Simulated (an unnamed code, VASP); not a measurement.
## One calculation of Cu, two programs

```
Cu
1.0
     0.00000    1.75882    1.75882
     1.75882    0.00000    1.75882
     1.75882    1.75882    0.00000
Cu
1
Direct
  0.00000 0.00000 0.00000
```

Alike in both runs: functional LDA; k mesh 15 × 15 × 15; occupations fermi-dirac, width 0.1 eV; no spin polarisation.

The unnamed code relaxed the structure, and its values are those at the end. VASP's run is a single point on that final structure, the one shown.

|  | VASP | unnamed code |
| --- | --- | --- |
| version | VASP 6.6.1 | unnamed code |
| potentials or method | VASP PAW LDA potentials, release 64 (Cu), cutoff 520 eV | plane waves (420 eV) with PAW, scalar-relativistic |
| valence electrons in the cell | 11 | 19 |

```csv
,VASP,unnamed code,unnamed code less VASP
pressure (GPa),0.9,0.0,-0.86
```

LDA's correlation is that of Perdew and Zunger in VASP and of Perdew and Wang (1992) in the unnamed code. VASP's potentials hold 11 valence electrons a cell and the unnamed code's 19, so a difference there can come from the potentials and not from the codes.
